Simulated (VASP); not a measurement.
Set up this calculation in VASP 6.6.1, as the native input.

```yaml
Task: single point
Functional: PBEsol
Potentials_or_basis: VASP PAW PBE potentials, release 64 (Th, Br)
Cutoff: 520 eV
k_mesh: 6 × 6 × 6
Occupations: gaussian, width 0.05 eV
Spin: no spin polarisation
Dipole_correction: no
Further_INCAR_settings: ALGO = Normal; EDIFF = 1e-07; NBANDS = 24
```

The structure of ThBr3 lies in POSCAR:

```
ThBr3
1.0
    5.7016768682      0.0000000000      0.0000000000
    0.0000000000      5.7016768682      0.0000000000
    0.0000000000      0.0000000000      5.7016768682
Th Br
1 3
Direct
    0.0000000000      0.0000000000      0.0000000000
    0.5000000000      0.0000000000      0.0000000000
    0.0000000000      0.0000000000      0.5000000000
    0.0000000000      0.5000000000      0.0000000000
```

These files were run (other wordings do the same):

INCAR

```
PREC = Accurate
ENCUT = 520
EDIFF = 1E-7
ISMEAR = 0
SIGMA = 0.05
LREAL = F
LASPH = T
NELM = 100
ALGO = Normal
ISIF = 2
LWAVE = F
LCHARG = F
GGA = PS
NBANDS = 24
```

KPOINTS

```
regular mesh
0
Gamma
  6 6 6
```

Potentials or basis: VASP PAW PBE potentials, release 64 (Th, Br).

Run with:

```bash
$ cat potpaw_PBE.64/Th/POTCAR potpaw_PBE.64/Br/POTCAR > POTCAR
$ mpirun -np 1 vasp_std > vasp.out
```

Results of the run:

* Pressure: -0.2 GPa
* Band gap on the k mesh: zero (an odd number of electrons rules out a gap without spin polarisation)

Caveat: the PAW data sets were made with another functional, which shifts forces and pressure a little; spin-orbit coupling is left out, which moves the levels of the heavy elements; an odd number of electrons without spin polarisation forces a metal; a magnetic or distorted state may lie lower.

Run time: 87 s on 1 thread of AMD EPYC 7R13 Processor (Zen 3) (shared host), peak memory 0.28 GiB.
